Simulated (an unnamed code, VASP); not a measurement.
## Two plane-wave programs on SiGe

INCAR

```
  PREC = Accurate
  ENCUT = 520
  EDIFF = 1E-6
  ISMEAR = 0
  SIGMA = 0.03
  LREAL = False
  LASPH = True
  NELM = 80
  ALGO = Normal
  ISIF = 2
  LWAVE = False
  LCHARG = False
  NBANDS = 26
```

KPOINTS

```
regular mesh
0
Gamma
  12 12 6
```

File POSCAR:

```
SiGe
1.0
    3.8694935620      0.0000000000      0.0000000000
   -1.9347467810      3.3510797245      0.0000000000
    0.0000000000      0.0000000000      6.3947485195
Si Ge
2 2
Direct
    0.6666666667      0.3333333333      0.8745031008
    0.3333333333      0.6666666667      0.3745031008
    0.6666666667      0.3333333333      0.5161337307
    0.3333333333      0.6666666667      0.0161337307
```

Input for the unnamed code:

```yaml
crystal:
  lattice:
    - [3.869493562, 0.0, 0.0]
    - [-1.934746781, 3.3510797245, 0.0]
    - [0.0, 0.0, 6.3947485195]
  atoms:
    - { symbol: Si, position: [0.6666666667, 0.3333333333, 0.8745031008] }
    - { symbol: Si, position: [0.3333333333, 0.6666666667, 0.3745031008] }
    - { symbol: Ge, position: [0.6666666667, 0.3333333333, 0.5161337307] }
    - { symbol: Ge, position: [0.3333333333, 0.6666666667, 0.0161337307] }
basis:
  ecutwfc: 420
kpoints:
  mp_grid: { grid: [12, 12, 6] }
hamiltonian:
  xc: lda
  pseudopotentials: { kind: paw, paw: { folder: soft_1 } }
scf:
  occupations: { method: gaussian, width: 0.03 }
output:
  forces: true
  stress: true
  eigenvalues: true
```

Alike in both runs: task single point; functional LDA; k mesh 12 × 12 × 6; occupations gaussian, width 0.03 eV; no spin polarisation.

|  | VASP | unnamed code |
| --- | --- | --- |
| version | VASP 6.6.1 | unnamed code |
| potentials or method | VASP PAW LDA potentials, release 64 (Si, Ge_d), cutoff 520 eV | scalar-relativistic, plane waves, PAW |
| valence electrons in the cell | 36 | 36 |

|  | VASP | unnamed code | unnamed code less VASP |
| --- | --- | --- | --- |
| gap on the k mesh at the Fermi level (eV) | none | none | - |
| pressure (GPa) | 0.3 | 0.2 | -0.08 |
| traceless stress, the component that is largest in VASP (GPa) | 4.53 | 4.51 | -0.019 |
| rms of the force components (eV/Å) | 0.821 | 0.820 | -0.0011 |

LDA's correlation is that of Perdew and Zunger in VASP and of Perdew and Wang (1992) in the unnamed code. Atom by atom the forces differ by 0.001 eV/Å (rms over components). A gap of «none» marks a metal or a gap that the smearing closes.

How long it took:

- unnamed code: 22 s of wall time on 1 thread of an Arm Neoverse N1, started by `dft run input.yaml --threads 1 --pin off --max-ram 2048MiB --backend cpu --events-out ev --progress --plain --runs-dir out`.

Each time is that of a single run on a host shared with other jobs, which can slow it. A time includes anything else that the run computed. The unnamed code was a development build. These times show the scale of the cost.
